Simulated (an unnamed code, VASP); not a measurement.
One calculation of Fe, two programs

INCAR

```
ALGO = Normal ; EDIFF = 1E-7
ENCUT = 520 ; GGA = CA
ISIF = 2 ; ISMEAR = -1
ISPIN = 2 ; LASPH = T
LCHARG = T ; LELF = T
LMAXMIX = 4 ; LORBIT = 11
LREAL = F ; LVHAR = T
LWAVE = F ; MAGMOM = 2.5
NBANDS = 14 ; NELM = 150
PREC = Accurate ; SIGMA = 0.05
```

KPOINTS

```
k-points
0
Gamma
  21 21 21
```

File POSCAR:

```
Fe
1.0
   -1.3523881337      1.3523881337      1.3523881337
    1.3523881337     -1.3523881337      1.3523881337
    1.3523881337      1.3523881337     -1.3523881337
Fe
1
Direct
    0.0000000000      0.0000000000      0.0000000000
```

Input for the unnamed code:

```yaml
crystal:
  lattice:
    - [-1.3523881337, 1.3523881337, 1.3523881337]
    - [1.3523881337, -1.3523881337, 1.3523881337]
    - [1.3523881337, 1.3523881337, -1.3523881337]
  atoms:
    - { symbol: Fe, position: [0.0, 0.0, 0.0], spin: 2.5 }
magnetization:
  spin_polarized: true
kpoints:
  mp_grid: { grid: [21, 21, 21] }
scf:
  occupations: { method: fermi_dirac, width: 0.05 }
hamiltonian:
  xc: lda
  pseudopotentials: { kind: all_electron, lapw: { basis_error: 0.001 } }
output:
  forces: true
  stress: true
  eigenvalues: true
  populations: true
```

Change from the starting cell: volume scaled by 0.95, LAPW.

Alike in both runs: task single point; functional LDA; k mesh 21 × 21 × 21; occupations fermi-dirac, width 0.05 eV; collinear spin.

|  | VASP | unnamed code |
| --- | --- | --- |
| version | VASP 6.6.1 | unnamed code |
| potentials or method | VASP PAW LDA potentials, release 64 (Fe), cutoff 520 eV | all-electron LAPW, scalar-relativistic |

The unnamed code gave:

| Item | Value |
| --- | --- |
| pressure (GPa) | 14.2 |
| net moment per atom (μB) | 1.91 |
| size of the moment on the site where the two differ most (μB) | 1.92 |

Problem. Estimate VASP's values.

Solution. Pressure (GPa): 13.1; net moment per atom (μB): 1.86; size of the moment on the site where the two differ most (μB): 1.83.

LDA's correlation is that of Perdew and Zunger in VASP and of Perdew and Wang (1992) in the unnamed code. Site moments also hang on the region over which each program counts them. The unnamed code ran all-electron here, and VASP with PAW potentials.

Cost of the runs:

- unnamed code: 35 s of wall time on 1 thread of an Arm Neoverse V2, started by `dft run input.yaml --threads 1 --pin off --max-ram 3072MiB --backend cpu --events-out ev --progress --plain --runs-dir out`.

Each run was timed once on a shared host, so it is rough. A time includes anything else that the run computed. The unnamed code was a development build.
